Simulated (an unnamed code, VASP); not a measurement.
Zr3TiSi8 in VASP and in the unnamed code

```
Zr Ti Si
1.0
    -0.00001    3.67382    0.00103
     7.30976    0.00000   -0.00047
     0.00054   -1.83903   -7.25202
Zr Ti Si
3 1 8
Direct
  0.10324 0.00001 0.20684
  0.89476 0.74859 0.78851
  0.89461 0.25142 0.78857
  0.10476 0.50000 0.21050
  0.45001 0.99990 0.89883
  0.44946 0.50011 0.89761
  0.55852 0.74221 0.11793
  0.55850 0.25782 0.11782
  0.74884 0.99998 0.49787
  0.74396 0.50000 0.48854
  0.24666 0.74583 0.49345
  0.24666 0.25412 0.49352
```

Change from the starting cell: cell x1, atoms moved at random (sigma 0.1 Å) and cell strained at random (1.5 %), then relaxed without symmetry.

Alike in both runs: functional PBE; k mesh 6 × 4 × 6; occupations gaussian, width 0.2 eV; no spin polarisation.

The unnamed code relaxed the structure, and its values are those at the end. VASP's run is a single point on that final structure, the one shown.

|  | VASP | unnamed code |
| --- | --- | --- |
| version | VASP 6.6.1 | unnamed code |
| potentials or method | VASP PAW PBE potentials, release 64 (Zr_sv, Ti_sv, Si) | scalar-relativistic, plane waves, PAW |
| plane-wave cutoff (eV) | 520 | 420 |
| valence electrons in the cell | 80 | 80 |

```csv
,VASP,unnamed code,unnamed code less VASP
gap on the k mesh at the Fermi level (eV),none,none,-
pressure (GPa),0.0,0.0,-0.01
rms of the force components (eV/Å),0.008,0.007,-0.0009
```

A gap of «none» marks a metal or a gap that the smearing closes. The functional is the same, so the differences come from potentials, cutoffs and numerics.

How long it took:

|  | VASP | unnamed code |
| --- | --- | --- |
| wall time | not given | 118 s |
| run on | 1 core | 4 threads |
| processor | Intel Xeon Platinum 8488C (Sapphire Rapids) | Intel Xeon Platinum 8259CL (Skylake/Cascade Lake) |
| launch command | `mpirun -np 1 vasp_std > vasp.out` | `dft run input.yaml --threads 4 --pin off --max-ram 8192MiB --backend cpu --events-out ev --progress --plain --runs-dir out` |

Each run was timed once on a shared host, so it is rough. The unnamed code's time covers its whole relaxation, of 6 steps. The unnamed code was a development build.
